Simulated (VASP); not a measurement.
CuPd3, 4 atoms in the cell. The typed cell holds 4 atoms: a = 4.750 Å, b = 4.750 Å, c = 4.750 Å, α = 132.71°, β = 132.71°, γ = 69.11°.  This cell differs from its parent crystal: atoms moved at random.

```yaml
Program: VASP 6.6.1
Task: single point
Functional: PBEsol
Potentials_or_basis: VASP PAW PBE potentials, release 64 (Pd, Cu)
Cutoff: 520 eV
k_mesh: 10 × 10 × 10
Occupations: fermi-dirac, width 0.05 eV
Spin: no spin polarisation
Dipole_correction: no
Further_INCAR_settings: ALGO = Fast; EDIFF = 1e-06; NBANDS = 28
```

Potentials or basis: VASP PAW PBE potentials, release 64 (Pd, Cu).

The run is started by

```bash
$ cat potpaw_PBE.64/Pd/POTCAR potpaw_PBE.64/Cu/POTCAR > POTCAR
$ mpirun -np 1 vasp_std > vasp.out
```

Hardware: 1 thread of AMD EPYC 9R45 96-Core Processor (Zen 5), on a shared host.

Question: How long does it take, and how much memory?

Answer: Run time: 15 min on 1 thread of AMD EPYC 9R45 96-Core Processor (Zen 5), on a shared host, peak memory 0.74 GiB. Counts: scf iterations 21, k points 504.
